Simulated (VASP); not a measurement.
# C in VASP: a series of runs

The runs below take C through single point, with PBE.

Program: VASP 6.6.1. These are calculated values, not measurements. Logs are shortened: lines on timing, memory, paths and dates and some standing lists are left out, and cuts for length are marked.

## 1. The cell of the first run

The cell holds a slab with vacuum, 18 atoms: a = 7.398 Å, b = 7.398 Å, c = 12.000 Å, α = 90.00°, β = 90.00°, γ = 120.00°.

## 2. Single point, PBE

INCAR

```
PREC     = Accurate       # precision mode
ENCUT    = 520            # plane-wave cutoff, eV
EDIFF    = 1E-6           # SCF threshold, eV
ISMEAR   = -1             # smearing method
SIGMA    = 0.02           # smearing width, eV
LREAL    = False          # projectors in reciprocal space
LASPH    = True           # aspherical terms in the spheres
NELM     = 120            # most SCF steps
ALGO     = Normal         # electronic algorithm
ISIF     = 2              # what is computed and relaxed
LWAVE    = False          # write WAVECAR
LCHARG   = False          # write CHGCAR
GGA      = PE             # functional
NBANDS   = 51             # bands
GGA_COMPAT= False        
NELMDL   = -8
```

KPOINTS

```
Automatic mesh
0
Gamma
  2 2 1
```

POSCAR

```
C
1.0
    7.3980000000      0.0000000000      0.0000000000
   -3.6990000000      6.4068560000      0.0000000000
    0.0000000000      0.0000000000     12.0000000000
C
18
Direct
   -0.0059772794     -0.0016544776      0.0813666667
    0.2170835520      0.1080249033      0.0810750000
    0.0050829095      0.3370920152      0.0870000000
    0.2205195681      0.4440399472      0.0827250000
   -0.0003855068      0.6639762155      0.0886250000
    0.2208382607      0.7742799276      0.0863333333
    0.3346013760      0.0028875317      0.0815250000
    0.5547774879      0.1129883362      0.0816833333
    0.3315126622      0.3344229994      0.0822166667
    0.5524392717      0.4425103358      0.0830416667
    0.3374561878      0.6706409509      0.0826250000
    0.5560995865      0.7763246123      0.0838750000
    0.6674294215      0.0030123980      0.0847250000
    0.8868478214      0.1110841261      0.0846916667
    0.6713119947      0.3417588908      0.0829500000
    0.8884188679      0.4411524155      0.0893500000
    0.6688567861      0.6684245752      0.0847333333
    0.8838039447      0.7717982112      0.0866000000
```

Potentials or basis: VASP PAW PBE potentials, release 64 (C).

Command:

```sh
cat potpaw_PBE.64/C/POTCAR > POTCAR
mpirun -np 1 vasp_std > vasp.out
```

OUTCAR:

```text
PREC = Accurate
   ENCUT = 520
   EDIFF = 1E-6
   ISMEAR = -1
   LREAL = False
   LASPH = True
   NELM = 120
   ISIF = 2
   GGA = PE
   NELMDL = -8

 ion  position               nearest neighbor table
   1  0.994  0.998  0.081-  14 1.41   2 1.43  18 1.45
   2  0.217  0.108  0.081-   7 1.43   1 1.43   9 1.45
   3  0.005  0.337  0.087-   4 1.38  16 1.42  14 1.45
   4  0.221  0.444  0.083-   3 1.38   9 1.41  11 1.45
   5  1.000  0.664  0.089-   6 1.42  16 1.43  18 1.43
   6  0.221  0.774  0.086-  11 1.41   5 1.42   7 1.47
[... 10 lines left out ...]
  17  0.669  0.668  0.085-  18 1.38  12 1.41  10 1.45
  18  0.884  0.772  0.087-  17 1.38   5 1.43   1 1.45

  LATTYP: Found a hexagonal cell.
 ALAT       =     7.3980000000
 C/A-ratio  =     1.6220600162

  Lattice vectors:

 A1 = (   7.3980000000,   0.0000000000,   0.0000000000)
 A2 = (  -3.6990000000,   6.4068560000,   0.0000000000)
 A3 = (   0.0000000000,   0.0000000000,  12.0000000000)

Analysis of symmetry for initial positions (statically):
=====================================================================
 Subroutine PRICEL returns:
 Original cell was already a primitive cell.

 Routine SETGRP: Setting up the symmetry group for a
 hexagonal supercell.

 Subroutine GETGRP returns: Found  1 space group operations
 (whereof  1 operations were pure point group operations)
 out of a pool of 24 trial point group operations.

The static configuration has the point symmetry C_1 .

Analysis of symmetry for dynamics (positions and initial velocities):
=====================================================================
 Subroutine PRICEL returns:
 Original cell was already a primitive cell.

 Routine SETGRP: Setting up the symmetry group for a
 hexagonal supercell.

 Subroutine GETGRP returns: Found  1 space group operations
 (whereof  1 operations were pure point group operations)
 out of a pool of 24 trial point group operations.

The dynamic configuration has the point symmetry C_1 .

 Subroutine INISYM returns: Found  1 space group operations
 (whereof  1 operations are pure point group operations),
 and found     1 'primitive' translations

----------------------------------------------------------------------------------------

                                     Primitive cell

  volume of cell :     568.7750

  direct lattice vectors                    reciprocal lattice vectors
     7.398000000  0.000000000  0.000000000     0.135171668  0.078041398  0.000000000
    -3.699000000  6.406856000  0.000000000     0.000000000  0.156082796  0.000000000
     0.000000000  0.000000000 12.000000000     0.000000000  0.000000000  0.083333333

  length of vectors
     7.398000000  7.398000054 12.000000000     0.156082797  0.156082796  0.083333333

  position of ions in fractional coordinates (direct lattice)
     0.994022721  0.998345522  0.081366667
     0.217083552  0.108024903  0.081075000
     0.005082909  0.337092015  0.087000000
     0.220519568  0.444039947  0.082725000
     0.999614493  0.663976215  0.088625000
     0.220838261  0.774279928  0.086333333
[... 10 lines left out ...]
     0.668856786  0.668424575  0.084733333
     0.883803945  0.771798211  0.086600000

  ion indices of the primitive-cell ions
   primitive index   ion index
                 1           1
                 2           2
                 3           3
                 4           4
                 5           5
                 6           6
[... 10 lines left out ...]
                17          17
                18          18

----------------------------------------------------------------------------------------

 KPOINTS: Automatic mesh

Automatic generation of k-mesh.
 Grid dimensions read from file:
 generate k-points for:    2    2    1

 Generating k-lattice:

  Cartesian coordinates                     Fractional coordinates (reciprocal lattice)
     0.067585834  0.039020699  0.000000000     0.500000000  0.000000000  0.000000000
     0.000000000  0.078041398  0.000000000     0.000000000  0.500000000  0.000000000
     0.000000000  0.000000000  0.083333333     0.000000000  0.000000000  1.000000000

  Length of vectors
     0.078041399  0.078041398  0.083333333

  Shift w.r.t. Gamma in fractional coordinates (k-lattice)
     0.000000000  0.000000000  0.000000000

 Subroutine IBZKPT returns following result:
 ===========================================

 Found      4 irreducible k-points:

 Following reciprocal coordinates:
            Coordinates               Weight
  0.000000  0.000000  0.000000      1.000000
  0.500000  0.000000  0.000000      1.000000
  0.000000  0.500000  0.000000      1.000000
  0.500000  0.500000  0.000000      1.000000
   k-points           NKPTS =      4   k-points in BZ     NKDIM =      4   number of bands    NBANDS=     51
   number of dos      NEDOS =    301   number of ions     NIONS =     18
   total plane-waves  NPLWV = 282240
   dimension x,y,z NGX =    56 NGY =   56 NGZ =   90
   dimension x,y,z NGXF=   112 NGYF=  112 NGZF=  180
   ions per type =              18
   NGX,Y,Z   is equivalent  to a cutoff of  12.58, 12.58, 12.47 a.u.
   NGXF,Y,Z  is equivalent  to a cutoff of  25.17, 25.17, 24.94 a.u.
 SYSTEM =  unknown system
   PREC   = accura    normal or accurate (medium, high low for compatibility)
   ISTART =      0    job   : 0-new  1-cont  2-samecut
   ICHARG =      2    charge: 1-file 2-atom 10-const
   ISPIN  =      1    spin polarized calculation?
   LNONCOLLINEAR =      F non collinear calculations
   LSORBIT =      F    spin-orbit coupling
   LASPH  =      T    aspherical Exc in radial PAW
   ENCUT  =  520.0 eV  38.22 Ry    6.18 a.u.  13.76 13.76 22.31*2*pi/ulx,y,z
   NELM   =    120;   NELMIN=  2; NELMDL= -8     # of ELM steps
   EDIFF  = 0.1E-05   stopping-criterion for ELM
   LREAL  =      F    real-space projection
   EDIFFG = 0.1E-04   stopping-criterion for IOM
   NSW    =      0    number of steps for IOM
   IBRION =     -1    ionic relax: 0-MD 1-quasi-New 2-CG
   NFREE  =      0    steps in history (QN), initial steepest desc. (CG)
   ISIF   =      2    stress and relaxation
   ISYM   =      2    0-nonsym 1-usesym 2-fastsym
   POTIM  = 0.5000    time-step for ionic-motion
   TEBEG  =    0.0;   TEEND  =   0.0 temperature during run
   PSTRESS=    0.0 pullay stress
   NELECT =      72.0000    total number of electrons
   NUPDOWN=      -1.0000    fix difference up-down
   EMIN   =  10.00;   EMAX   =-10.00  energy-range for DOS
   EFERMI =   0.00;   METHOD = LEGACY
   ISMEAR =    -1;   SIGMA  =   0.02  broadening in eV -4-tet -1-fermi 0-gaus
   EFERMI_NEDOS =   21; number of points for ismear=-14 and -15
   IALGO  =     38    algorithm
   IMIX   =      4    mixing-type and parameters
     AMIX     =   0.40;   BMIX     =  1.00
     AMIX_MAG =   1.60;   BMIX_MAG =  1.00
  volume/ion in A,a.u.               =      31.60       213.24
  Fermi-wavevector in a.u.,A,eV,Ry     =   0.822001  1.553356  9.193253  0.675685
  Thomas-Fermi vector in A             =   1.933259
   LORBIT       =      0    0 simple, 1 ext, 2 COOP (PROOUT), +10 PAW based schemes
   GGA     = PE    functional components
   LHFCALC =     F    Hartree Fock is set to
   AEXX    =    0.0000 exact exchange contribution
   IVDW    =     0    specifies the selected vdW correction
   LEPSILON=     F    determine dielectric tensor
   LRPA    =     F    only Hartree local field effects (RPA)
 non-spin polarized calculation
  energy-cutoff  :      520.00
  volume of cell :      568.78
 maximum number of plane-waves:     15363
 NGX is ok and might be reduce to    56

 number of electron      71.9999999 magnetization

 Free energy of the ion-electron system (eV)
  ---------------------------------------------------
  ext. energy  EPLUGINS =         0.00000000
  ---------------------------------------------------
  free energy    TOTEN  =      -165.34058793 eV

  energy without entropy =     -165.34017430  energy(sigma->0) =     -165.34038112

 E-fermi :  -1.7376     XC(G=0):  -3.5729

 val. band max:       -1.8535244846   @ k =   0.0000   0.0000   0.0000
 cond. band min:      -1.6217532977   @ k =   0.0000   0.0000   0.0000
 fundamental gap:      0.2317711869
 Fermi energy:        -1.7376407002

 k-point     1 :       0.0000    0.0000    0.0000
  band No.  band energies     occupation
      1     -21.2657      2.00000
      2     -18.8288      2.00000
      3     -18.7684      2.00000
      4     -18.6849      2.00000
      5     -18.6295      2.00000
      6     -18.6197      2.00000
[... 40 lines left out ...]
     47       3.4707      0.00000
     48       5.0032      0.00000

 k-point     2 :       0.5000    0.0000    0.0000
  band No.  band energies     occupation
      1     -20.6609      2.00000
      2     -20.5680      2.00000
      3     -19.3271      2.00000
      4     -19.2853      2.00000
      5     -16.8931      2.00000
      6     -16.8726      2.00000
[... 40 lines left out ...]
     47       4.1384      0.00000
     48       4.3582      0.00000

 k-point     3 :       0.0000    0.5000    0.0000
  band No.  band energies     occupation
      1     -20.6789      2.00000
      2     -20.5367      2.00000
      3     -19.3615      2.00000
      4     -19.2806      2.00000
      5     -16.8910      2.00000
      6     -16.8607      2.00000
[... 40 lines left out ...]
     47       4.1445      0.00000
     48       4.3506      0.00000

 k-point     4 :       0.5000    0.5000    0.0000
  band No.  band energies     occupation
      1     -20.6484      2.00000
      2     -20.5796      2.00000
      3     -19.3467      2.00000
      4     -19.2686      2.00000
      5     -16.9027      2.00000
      6     -16.8682      2.00000
[... 40 lines left out ...]
     47       4.1362      0.00000
     48       4.3592      0.00000
 [bands above 48 left out]

------------------------ aborting loop because EDIFF is reached ----------------------------------------

  FORCE on cell =-STRESS in cart. coord.  units (eV):
  Direction    XX          YY          ZZ          XY          YZ          ZX
  --------------------------------------------------------------------------------------
  -------------------------------------------------------------------------------------
  Total       -0.5993710      4.4835789     -0.1765452     -0.7079453      0.1715500     -0.0708127
  in kB       -1.6883629     12.6297531     -0.4973087     -1.9942049      0.4832378     -0.1994716
  external PRESSURE =       3.4813605 kB  Pullay stress =       0.0000000 kB

 VOLUME and BASIS-vectors are now :
 -----------------------------------------------------------------------------
  energy-cutoff  :      520.00
  volume of cell :      568.78
      direct lattice vectors                 reciprocal lattice vectors
     7.398000000  0.000000000  0.000000000     0.135171668  0.078041398  0.000000000
    -3.699000000  6.406856000  0.000000000     0.000000000  0.156082796  0.000000000
     0.000000000  0.000000000 12.000000000     0.000000000  0.000000000  0.083333333

 POSITION                                       TOTAL-FORCE (eV/Angst)
 -----------------------------------------------------------------------------------
      3.66090      6.39626      0.97640         1.346700     -0.147547      0.430602
      1.20640      0.69210      0.97290         0.031645      0.341759      0.009602
     -1.20930      2.15970      1.04400        -1.323296     -1.343335     -0.169245
     -0.01110      2.84490      0.99270         0.994735      0.919507      0.199618
      4.93910      4.25400      1.06350        -0.036519      0.666018     -0.012909
     -1.23030      4.96070      1.03600        -0.171520      1.271661     -0.334822
[... 10 lines left out ...]
      2.47570      4.28250      1.01680        -1.160945     -1.261170      0.031093
      3.68350      4.94480      1.03920         1.153325      1.302264     -0.271384
 -----------------------------------------------------------------------------------
    total drift:                                0.000052      0.000040      0.000103

  FREE ENERGIE OF THE ION-ELECTRON SYSTEM (eV)
  ---------------------------------------------------
  free  energy   TOTEN  =      -165.3405879315 eV

  energy  without entropy=     -165.3401743015  energy(sigma->0) =     -165.34038112
```

It took 4.7 min on 1 thread of Intel Xeon (Emerald Rapids), shared host; peak memory 0.58 GiB.

Results:

* Free energy: -165.3406 eV
* Largest force: 2.600 eV/Å

Forces in eV/Å, atoms in the order of the input:
```
C    1.347 -0.148  0.431
C    0.032  0.342  0.010
C   -1.323 -1.343 -0.169
C    0.995  0.920  0.200
C   -0.037  0.666 -0.013
C   -0.172  1.272 -0.335
C   -0.526 -0.807  0.199
C    0.247  0.335  0.152
C    0.424 -0.680 -0.165
C    0.084  0.904  0.021
C   -0.439 -1.107  0.271
C   -0.212  1.112 -0.080
C   -0.357 -0.286 -0.126
C    0.254  0.213 -0.049
C   -0.408 -2.557  0.232
C    0.099  1.125 -0.338
C   -1.161 -1.261  0.031
C    1.153  1.302 -0.271
```

Caveat: the k points lie up to 0.49 Å⁻¹ apart; there is no dipole correction, which matters where the two faces differ.

(Continued in part 2 of 2.)
